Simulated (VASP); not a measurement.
Input of a VASP 6.6.1 run:

File INCAR:

```
PREC = Accurate ; ENCUT = 520
EDIFF = 1E-7 ; ISMEAR = 0
SIGMA = 0.1 ; LREAL = False
LASPH = True ; NELM = 80
ALGO = Normal ; ISIF = 2
LWAVE = False ; LCHARG = False
GGA = PE ; NBANDS = 50
```

KPOINTS

```
regular mesh
0
Gamma
  8 8 4
```

Contents of POSCAR:

```
SnPb3Se4
1.0
    4.1887052049      0.0000000000      0.0000000000
    0.0000000000      4.1887052049      0.0000000000
    0.0000000000      0.0000000000     11.8482932743
Sn Pb Se
1 3 4
Direct
    0.5000000000      0.5000000000      0.0000000000
    0.0000000000      0.0000000000      0.7505364523
    0.0000000000      0.0000000000      0.2494635477
    0.5000000000      0.5000000000      0.5000000000
    0.0000000000      0.0000000000      0.0000000000
    0.5000000000      0.5000000000      0.2459170162
    0.0000000000      0.0000000000      0.5000000000
    0.5000000000      0.5000000000      0.7540829838
```

Potentials or basis: VASP PAW PBE potentials, release 64 (Sn_d, Pb_d, Se).

Launch:

```sh
$ cat potpaw_PBE.64/Sn_d/POTCAR potpaw_PBE.64/Pb_d/POTCAR potpaw_PBE.64/Se/POTCAR > POTCAR
$ mpirun -np 1 vasp_std > vasp.out
```

(1) Predict the pressure.

(2) What does it give for the band gap on the k mesh?

Results:

(1) 7.9 GPa.

(2) 0.02 eV (least direct gap 0.06 eV).

Caveat: the cell stands under pressure; the smearing spreads over this small gap; spin-orbit coupling is left out, which moves the levels of the heavy elements.

Timing: the PBE single point behind this (8 atoms in its input) took 6.1 min of wall time on one MPI rank of Intel Xeon 6975P-C (Granite Rapids). The host was shared with other jobs, which can slow a run.
